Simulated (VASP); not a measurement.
AgPtC2N2: single point with PBE

AgPtC2N2:

```
Ag Pt C N
1.0
    -1.52919    2.79460   -5.13045
    -1.52919    2.79460    5.13045
     6.11675    0.00000    0.00000
Ag Pt C N
2 2 4 4
Direct
  0.00000 0.00000 0.00000
  0.00000 0.00000 0.50000
  0.50000 0.50000 0.00000
  0.50000 0.50000 0.50000
  0.19783 0.80217 0.00000
  0.19783 0.80217 0.50000
  0.80217 0.19783 0.00000
  0.80217 0.19783 0.50000
  0.31116 0.68884 0.00000
  0.31116 0.68884 0.50000
  0.68884 0.31116 0.00000
  0.68884 0.31116 0.50000
```

| Property | Result |
| --- | --- |
| Program | VASP 6.6.1 |
| Task | single point |
| Functional | PBE |
| Potentials or basis | VASP PAW PBE potentials, release 64 (Ag, Pt, C, N) |
| Cutoff | 600 eV |
| k mesh | 4 × 4 × 4 |
| Occupations | gaussian, width 0.2 eV |
| Spin | no spin polarisation |
| Dipole correction | no |
| Further INCAR settings | ALGO = Normal; EDIFF = 1e-06; NBANDS = 51 |

- Pressure: 0.4 GPa
- Largest force: 0.386 eV/Å
- Band gap on the k mesh: zero (bands 39 and 40 overlap by 0.87 eV)

Forces on the atoms (eV/Å):
```
Ag   0.000  0.000  0.000
Ag   0.000  0.000  0.000
Pt   0.000  0.000  0.000
Pt   0.000  0.000  0.000
C    0.000  0.000  0.386
C    0.000  0.000  0.386
C    0.000  0.000 -0.386
C    0.000  0.000 -0.386
N    0.000  0.000 -0.362
N    0.000  0.000 -0.362
N    0.000  0.000  0.362
N    0.000  0.000  0.362
```

Stress tensor (GPa, compression positive):
```
 0.02  0.04  0.00
 0.04 -0.08  0.00
 0.00  0.00  1.36
```

Levels at points of the mesh, in eV from the Fermi level:
```
           k point  band 35  band 36  band 37  band 38  band 39  band 40  band 41  band 42  band 43  band 44
(0.00, 0.00, 0.00)    -0.74    -0.70    -0.48    -0.15    -0.06     0.72     0.76     1.45     3.38     4.69
(0.50, 0.00, 0.00)    -1.13    -1.03    -0.88    -0.73    -0.54     1.17     2.95     3.33     3.80     4.74
(0.50, 0.50, 0.00)    -0.70    -0.65    -0.36    -0.15     0.44     0.76     1.45     3.14     3.38     4.66
(0.00, 0.00, 0.50)    -1.16    -1.16    -0.99    -0.99    -0.43    -0.43     2.43     2.43     4.10     4.10
(0.50, 0.00, 0.50)    -1.17    -1.17    -1.03    -1.03    -0.13    -0.13     3.36     3.36     4.58     4.58
(0.50, 0.50, 0.50)    -1.07    -1.07    -0.72    -0.72     0.03     0.03     3.72     3.72     4.90     4.90
```

Wall time 7.4 min on 1 thread of Oxide Virtual Turin-like Processor, with other jobs on the host, peak memory 0.45 GiB.

Caveat: spin-orbit coupling is left out, which moves the levels of the heavy elements.
